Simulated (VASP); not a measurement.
# SbOs (rocksalt type) (Fm-3m) in VASP: notebook

SbOs (rocksalt type) is run at these levels: PBEsol; tasks: relaxation of cell and atoms, single point.

Program: VASP 6.6.1. These are calculated values, not measurements. Logs are shortened: lines on timing, memory, paths and dates and some standing lists are left out, and cuts for length are marked.

## 1. The cell of the first run

It takes space group Fm-3m (No. 225, cubic). Conventional cell: a = 4.286 Å, b = 4.286 Å, c = 4.286 Å, α = 90.00°, β = 90.00°, γ = 90.00°. Within 2.8 Å of Os (site symmetry m-3m) lie 6 Sb at 2.14 Å. Within 2.8 Å of Sb (site symmetry m-3m) lie 6 Os at 2.14 Å.

## 2. Relaxation of cell and atoms, PBEsol, target pressure 540 GPa, at which the enthalpy is minimised

The input, INCAR:

```
SYSTEM = SbOs
PREC = Accurate
ENCUT = 600
EDIFF = 1E-7
ISMEAR = -1
SIGMA = 0.05
LREAL = .False.
LASPH = .True.
NELM = 120
ALGO = Normal
ISIF = 3
LWAVE = .False.
LCHARG = .False.
GGA = PS
IBRION = 2
NSW = 60
EDIFFG = -0.005
PSTRESS = 5400.0
GGA_COMPAT = .False.
NELMIN = 4
```

The input, KPOINTS:

```
regular mesh
0
Gamma
  15 15 15
  0 0 0
```

The input, POSCAR:

```
SbOs
1.0
    0.0000000000      2.1428850639      2.1428850639
    2.1428850639      0.0000000000      2.1428850639
    2.1428850639      2.1428850639      0.0000000000
Os Sb
1 1
Direct
    0.0000000000      0.0000000000      0.0000000000
    0.5000000000      0.5000000000      0.5000000000
```

Potentials or basis: VASP PAW PBE potentials, release 64 (Os, Sb).

Launch:

```
$ cat potpaw_PBE.64/Os/POTCAR potpaw_PBE.64/Sb/POTCAR > POTCAR
$ mpirun -np 1 vasp_std > vasp.out
```

OUTCAR:

```text
SYSTEM = SbOs
   PREC = Accurate
   ENCUT = 600
   EDIFF = 1E-7
   ISMEAR = -1
   LREAL = .False.
   LASPH = .True.
   NELM = 120
   ISIF = 3
   GGA = PS
   IBRION = 2
   NSW = 60
   EDIFFG = -0.005
   PSTRESS = 5400.0
   NELMIN = 4

 ion  position               nearest neighbor table
   1  0.000  0.000  0.000-   2 2.14   2 2.14   2 2.14   2 2.14   2 2.14   2 2.14
   2  0.500  0.500  0.500-   1 2.14   1 2.14   1 2.14   1 2.14   1 2.14   1 2.14

  LATTYP: Found a face centered cubic cell.
 ALAT       =     4.2857701278

  Lattice vectors:

 A1 = (   0.0000000000,   2.1428850639,   2.1428850639)
 A2 = (   2.1428850639,   0.0000000000,   2.1428850639)
 A3 = (   2.1428850639,   2.1428850639,   0.0000000000)

Analysis of symmetry for initial positions (statically):
=====================================================================
 Subroutine PRICEL returns:
 Original cell was already a primitive cell.

 Routine SETGRP: Setting up the symmetry group for a
 face centered cubic supercell.

 Subroutine GETGRP returns: Found 48 space group operations
 (whereof 48 operations were pure point group operations)
 out of a pool of 48 trial point group operations.

The static configuration has the point symmetry O_h .

Analysis of symmetry for dynamics (positions and initial velocities):
=====================================================================
 Subroutine PRICEL returns:
 Original cell was already a primitive cell.

 Routine SETGRP: Setting up the symmetry group for a
 face centered cubic supercell.

 Subroutine GETGRP returns: Found 48 space group operations
 (whereof 48 operations were pure point group operations)
 out of a pool of 48 trial point group operations.

The dynamic configuration has the point symmetry O_h .

 Subroutine INISYM returns: Found 48 space group operations
 (whereof 48 operations are pure point group operations),
 and found     1 'primitive' translations

----------------------------------------------------------------------------------------

                                     Primitive cell

  volume of cell :      19.6801

  direct lattice vectors                    reciprocal lattice vectors
     0.000000000  2.142885064  2.142885064    -0.233330293  0.233330293  0.233330293
     2.142885064  0.000000000  2.142885064     0.233330293 -0.233330293  0.233330293
     2.142885064  2.142885064  0.000000000     0.233330293  0.233330293 -0.233330293

  length of vectors
     3.030497120  3.030497120  3.030497120     0.404139923  0.404139923  0.404139923

  position of ions in fractional coordinates (direct lattice)
     0.000000000  0.000000000  0.000000000
     0.500000000  0.500000000  0.500000000

  ion indices of the primitive-cell ions
   primitive index   ion index
                 1           1
                 2           2

----------------------------------------------------------------------------------------

 KPOINTS: regular mesh

Automatic generation of k-mesh.
 Grid dimensions read from file:
 generate k-points for:   15   15   15

 Generating k-lattice:

  Cartesian coordinates                     Fractional coordinates (reciprocal lattice)
    -0.015555353  0.015555353  0.015555353     0.066666667  0.000000000  0.000000000
     0.015555353 -0.015555353  0.015555353     0.000000000  0.066666667  0.000000000
     0.015555353  0.015555353 -0.015555353     0.000000000  0.000000000  0.066666667

  Length of vectors
     0.026942662  0.026942662  0.026942662

  Shift w.r.t. Gamma in fractional coordinates (k-lattice)
     0.000000000  0.000000000  0.000000000

 Subroutine IBZKPT returns following result:
 ===========================================

 Found    120 irreducible k-points:

 Following reciprocal coordinates:
            Coordinates               Weight
  0.000000  0.000000  0.000000      1.000000
  0.066667  0.000000  0.000000      8.000000
  0.133333  0.000000  0.000000      8.000000
  0.200000  0.000000  0.000000      8.000000
  0.266667  0.000000  0.000000      8.000000
  0.333333  0.000000  0.000000      8.000000
[... 16 lines left out ...]
  0.133333  0.133333  0.000000      6.000000
  0.200000  0.133333  0.000000     24.000000
 [... further k-points ...]
   k-points           NKPTS =    120   k-points in BZ     NKDIM =    120   number of bands    NBANDS=     10
   number of dos      NEDOS =    301   number of ions     NIONS =      2
   total plane-waves  NPLWV =  13824
   dimension x,y,z NGX =    24 NGY =   24 NGZ =   24
   dimension x,y,z NGXF=    48 NGYF=   48 NGZF=   48
   ions per type =               1   1
   NGX,Y,Z   is equivalent  to a cutoff of  13.17, 13.17, 13.17 a.u.
   NGXF,Y,Z  is equivalent  to a cutoff of  26.33, 26.33, 26.33 a.u.
 SYSTEM =  SbOs
   PREC   = accura    normal or accurate (medium, high low for compatibility)
   ISTART =      0    job   : 0-new  1-cont  2-samecut
   ICHARG =      2    charge: 1-file 2-atom 10-const
   ISPIN  =      1    spin polarized calculation?
   LNONCOLLINEAR =      F non collinear calculations
   LSORBIT =      F    spin-orbit coupling
   LASPH  =      T    aspherical Exc in radial PAW
   ENCUT  =  600.0 eV  44.10 Ry    6.64 a.u.   6.05  6.05  6.05*2*pi/ulx,y,z
   NELM   =    120;   NELMIN=  4; NELMDL= -5     # of ELM steps
   EDIFF  = 0.1E-06   stopping-criterion for ELM
   LREAL  =      F    real-space projection
   EDIFFG = -.5E-02   stopping-criterion for IOM
   NSW    =     60    number of steps for IOM
   IBRION =      2    ionic relax: 0-MD 1-quasi-New 2-CG
   NFREE  =      1    steps in history (QN), initial steepest desc. (CG)
   ISIF   =      3    stress and relaxation
   ISYM   =      2    0-nonsym 1-usesym 2-fastsym
   POTIM  = 0.5000    time-step for ionic-motion
   TEBEG  =    0.0;   TEEND  =   0.0 temperature during run
   PSTRESS= 5400.0 pullay stress
   NELECT =      13.0000    total number of electrons
   NUPDOWN=      -1.0000    fix difference up-down
   EMIN   =  10.00;   EMAX   =-10.00  energy-range for DOS
   EFERMI =   0.00;   METHOD = LEGACY
   ISMEAR =    -1;   SIGMA  =   0.05  broadening in eV -4-tet -1-fermi 0-gaus
   EFERMI_NEDOS =   21; number of points for ismear=-14 and -15
   IALGO  =     38    algorithm
   IMIX   =      4    mixing-type and parameters
     AMIX     =   0.40;   BMIX     =  1.00
     AMIX_MAG =   1.60;   BMIX_MAG =  1.00
  volume/ion in A,a.u.               =       9.84        66.40
  Fermi-wavevector in a.u.,A,eV,Ry     =   1.425762  2.694300 27.657891  2.032798
  Thomas-Fermi vector in A             =   2.546112
   LORBIT       =      0    0 simple, 1 ext, 2 COOP (PROOUT), +10 PAW based schemes
   GGA     = PS    functional components
   LHFCALC =     F    Hartree Fock is set to
   AEXX    =    0.0000 exact exchange contribution
   IVDW    =     0    specifies the selected vdW correction
   LEPSILON=     F    determine dielectric tensor
   LRPA    =     F    only Hartree local field effects (RPA)
 conjugate gradient relaxation of ions
 non-spin polarized calculation
  energy-cutoff  :      600.00
  volume of cell :       19.68
 maximum number of plane-waves:       680
   NGX = 13   NGY = 13   NGZ = 13

--------------------------------------- Ionic step        1  -------------------------------------------

 number of electron      13.0000001 magnetization

 Free energy of the ion-electron system (eV)
  ---------------------------------------------------
  ext. energy  EPLUGINS =         0.00000000
  ---------------------------------------------------
  free energy    TOTEN  =         2.50325944 eV

  energy without entropy =        2.50713274  energy(sigma->0) =        2.50519609

------------------------ aborting loop because EDIFF is reached ----------------------------------------

  FORCE on cell =-STRESS in cart. coord.  units (eV):
  Direction    XX          YY          ZZ          XY          YZ          ZX
  --------------------------------------------------------------------------------------
  -------------------------------------------------------------------------------------
  Total       67.0283485     67.0283485     67.0283485     -0.0000000     -0.0000000     -0.0000000
  in kB     5456.8557360   5456.8557360   5456.8557360     -0.0000000     -0.0000000     -0.0000000
  external PRESSURE =      56.8557360 kB  Pullay stress =    5400.0000000 kB
[... 99 lines left out ...]
  enthalpy is  TOTEN    =        68.8322549688 eV   P V=       66.5234981595

--------------------------------------- Ionic step        4  -------------------------------------------

 number of electron      13.0000001 magnetization

 Free energy of the ion-electron system (eV)
  ---------------------------------------------------
  ext. energy  EPLUGINS =         0.00000000
  ---------------------------------------------------
  free energy    TOTEN  =         2.31407617 eV

  energy without entropy =        2.31795196  energy(sigma->0) =        2.31601407

 E-fermi :  22.6141     XC(G=0): -15.5541

 val. band max:       22.6099562542   @ k =  -0.4000   0.4667   0.1333
 cond. band min:      22.6296469806   @ k =   0.4000   0.1333   0.0000
 fundamental gap:      0.0196907264
 Fermi energy:        22.6141399993

 k-point     1 :       0.0000    0.0000    0.0000
  band No.  band energies     occupation
      1       1.7443      2.00000
      2      16.1703      2.00000
      3      16.1703      2.00000
      4      16.1703      2.00000
      5      18.8111      2.00000
      6      18.8111      2.00000
      7      25.1946      0.00000
      8      26.2225      0.00000
      9      26.2225      0.00000
     10      26.2225      0.00000
[... 287 lines left out ...]
 k-point    24 :       0.2000    0.1333    0.0000
  band No.  band energies     occupation
      1       3.1675      2.00000
      2      14.5692      2.00000
      3      14.8728      2.00000
      4      15.8915      2.00000
      5      16.2726      2.00000
      6      18.9678      2.00000
      7      26.3342      0.00000
      8      27.4032      0.00000
      9      28.0697      0.00000
     10      29.4606      0.00000

 [... further k-points ...]

------------------------ aborting loop because EDIFF is reached ----------------------------------------

  FORCE on cell =-STRESS in cart. coord.  units (eV):
  Direction    XX          YY          ZZ          XY          YZ          ZX
  --------------------------------------------------------------------------------------
  -------------------------------------------------------------------------------------
  Total       66.5182993     66.5182993     66.5182993      0.0000000      0.0000000     -0.0000000
  in kB     5400.0098713   5400.0098713   5400.0098713      0.0000000      0.0000000     -0.0000000
  external PRESSURE =       0.0098713 kB  Pullay stress =    5400.0000000 kB
[... 17 lines left out ...]
  FREE ENERGIE OF THE ION-ELECTRON SYSTEM (eV)
  ---------------------------------------------------
  free  energy   TOTEN  =         2.3140761741 eV

  energy  without entropy=        2.3179519591  energy(sigma->0) =        2.31601407

  enthalpy is  TOTEN    =        68.8322538949 eV   P V=       66.5181777208

 reached required accuracy - stopping structural energy minimisation
```

It took 48 s on 1 thread of Intel Xeon (Emerald Rapids), shared host; peak memory 0.18 GiB.

What came out:

| Quantity | Value |
| --- | --- |
| Free energy | 2.3141 eV |
| Relaxed volume | 9.87 Å³/atom |
| Relaxed cell | a = 3.033 Å, b = 3.033 Å, c = 3.033 Å, α = 60.00°, β = 60.00°, γ = 60.00° |
| Space group after relaxing (to 0.1 Å) | Fm-3m (No. 225) |
| Energy change on relaxing (the run minimises the enthalpy) | -94.6 meV/atom |
| Ionic steps | 4 |
| Pressure after relaxing | 540.0 GPa |
| Band gap on the k mesh | zero (an odd number of electrons rules out a gap without spin polarisation) |

Step by step:
```
step  energy change (eV)  largest force (eV/Å)  pressure (GPa)  volume (Å³)
   1              0.0000                0.0000          545.69        19.68
   2             -3.1390                0.0000          452.01        20.69
   3             -0.1945                0.0000          539.84        19.74
   4             -0.1892                0.0000          540.00        19.74
```

Final structure:
```cif
data_structure
_symmetry_space_group_name_H-M 'P 1'
_symmetry_Int_Tables_number 1
_cell_length_a 3.0334
_cell_length_b 3.0334
_cell_length_c 3.0334
_cell_angle_alpha 60.000
_cell_angle_beta 60.000
_cell_angle_gamma 60.000
_cell_volume 19.74
loop_
_atom_site_label
_atom_site_type_symbol
_atom_site_fract_x
_atom_site_fract_y
_atom_site_fract_z
_atom_site_occupancy
Os1 Os 0.00000 0.00000 0.00000 1
Sb1 Sb 0.50000 0.50000 0.50000 1
```

Levels at points of the mesh, in eV from the Fermi level:
```csv
k point,band 3,band 4,band 5,band 6,band 7,band 8,band 9,band 10
"(0.00, 0.00, 0.00)",-6.44,-6.44,-3.80,-3.80,2.58,3.61,3.61,3.61
```

Caveat: the cell is relaxed towards a set pressure, so the run minimises the enthalpy, not the energy; the PAW data sets were made with another functional, which shifts forces and pressure a little; spin-orbit coupling is left out, which moves the levels of the heavy elements; an odd number of electrons without spin polarisation forces a metal; a magnetic or distorted state may lie lower.

## 3. Single point, PBEsol (9.84 Å³/atom)

The input, INCAR:

```
  PREC = Accurate
  ENCUT = 600
  EDIFF = 1E-6
  ISMEAR = -1
  SIGMA = 0.05
  LREAL = False
  LASPH = True
  NELM = 120
  ALGO = Normal
  ISIF = 2
  LWAVE = False
  LCHARG = False
  GGA = PS
  NBANDS = 14
  GGA_COMPAT = False
```

The input, KPOINTS:

```
Automatic mesh
0
Gamma
  15 15 15
```

POSCAR is that of step 2.

Potentials or basis: VASP PAW PBE potentials, release 64 (Os, Sb).

Launch:

```
$ cat potpaw_PBE.64/Os/POTCAR potpaw_PBE.64/Sb/POTCAR > POTCAR
$ mpirun -np 1 vasp_std > vasp.out
```

OUTCAR:

```text
PREC = Accurate
   ENCUT = 600
   EDIFF = 1E-6
   ISMEAR = -1
   LREAL = False
   LASPH = True
   NELM = 120
   ISIF = 2
   GGA = PS

 ion  position               nearest neighbor table
   1  0.000  0.000  0.000-   2 2.14   2 2.14   2 2.14   2 2.14   2 2.14   2 2.14
   2  0.500  0.500  0.500-   1 2.14   1 2.14   1 2.14   1 2.14   1 2.14   1 2.14

  LATTYP: Found a face centered cubic cell.
 ALAT       =     4.2857701278

  Lattice vectors:

 A1 = (   0.0000000000,   2.1428850639,   2.1428850639)
 A2 = (   2.1428850639,   0.0000000000,   2.1428850639)
 A3 = (   2.1428850639,   2.1428850639,   0.0000000000)

Analysis of symmetry for initial positions (statically):
=====================================================================
 Subroutine PRICEL returns:
 Original cell was already a primitive cell.

 Routine SETGRP: Setting up the symmetry group for a
 face centered cubic supercell.

 Subroutine GETGRP returns: Found 48 space group operations
 (whereof 48 operations were pure point group operations)
 out of a pool of 48 trial point group operations.

[... 174 lines left out ...]
      5      18.8815      2.00000
      6      18.8815      2.00000
      7      25.2363      0.00000
      8      26.3146      0.00000
      9      26.3146      0.00000
     10      26.3146      0.00000
     11      39.8777      0.00000
     12      39.8780      0.00000
     13      39.8782      0.00000
     14      40.1370      0.00000
[... 377 lines left out ...]
      1       3.2087      2.00000
      2      14.6218      2.00000
      3      14.9223      2.00000
      4      15.9431      2.00000
      5      16.3253      2.00000
      6      19.0374      2.00000
      7      26.4287      0.00000
      8      27.5015      0.00000
      9      28.1243      0.00000
     10      29.5571      0.00000
     11      33.9132      0.00000
     12      35.9365      0.00000
     13      36.3688      0.00000
     14      39.9830      0.00000

 [... further k-points ...]

------------------------ aborting loop because EDIFF is reached ----------------------------------------

  FORCE on cell =-STRESS in cart. coord.  units (eV):
  Direction    XX          YY          ZZ          XY          YZ          ZX
  --------------------------------------------------------------------------------------
  -------------------------------------------------------------------------------------
  Total       67.0286288     67.0286288     67.0286288      0.0000000      0.0000000     -0.0000000
  in kB     5456.8785565   5456.8785565   5456.8785565      0.0000000      0.0000000     -0.0000000
  external PRESSURE =    5456.8785565 kB  Pullay stress =       0.0000000 kB

 VOLUME and BASIS-vectors are now :
 -----------------------------------------------------------------------------
  energy-cutoff  :      600.00
  volume of cell :       19.68
      direct lattice vectors                 reciprocal lattice vectors
     0.000000000  2.142885064  2.142885064    -0.233330293  0.233330293  0.233330293
     2.142885064  0.000000000  2.142885064     0.233330293 -0.233330293  0.233330293
     2.142885064  2.142885064  0.000000000     0.233330293  0.233330293 -0.233330293

 POSITION                                       TOTAL-FORCE (eV/Angst)
 -----------------------------------------------------------------------------------
      0.00000      0.00000      0.00000         0.000000      0.000000     -0.000000
      2.14289      2.14289      2.14289        -0.000000      0.000000      0.000000
 -----------------------------------------------------------------------------------
    total drift:                                0.000000     -0.000000     -0.000000

  FREE ENERGIE OF THE ION-ELECTRON SYSTEM (eV)
  ---------------------------------------------------
  free  energy   TOTEN  =         2.5032596690 eV

  energy  without entropy=        2.5071329941  energy(sigma->0) =        2.50519633
```

Run time: 19 s. Hardware: 1 thread of Intel Xeon 8481C, shared host; peak memory 0.18 GiB.

What came out:

* Free energy: 2.5033 eV
* Pressure: 545.7 GPa
* Band gap on the k mesh: zero (an odd number of electrons rules out a gap without spin polarisation)

Levels at points of the mesh, in eV from the Fermi level:
| k point | band 3 | band 4 | band 5 | band 6 | band 7 | band 8 | band 9 | band 10 |
| --- | --- | --- | --- | --- | --- | --- | --- | --- |
| (0.00, 0.00, 0.00) | -6.47 | -6.47 | -3.82 | -3.82 | 2.54 | 3.62 | 3.62 | 3.62 |

Caveat: the cell stands under pressure; the PAW data sets were made with another functional, which shifts forces and pressure a little; spin-orbit coupling is left out, which moves the levels of the heavy elements; an odd number of electrons without spin polarisation forces a metal; a magnetic or distorted state may lie lower.
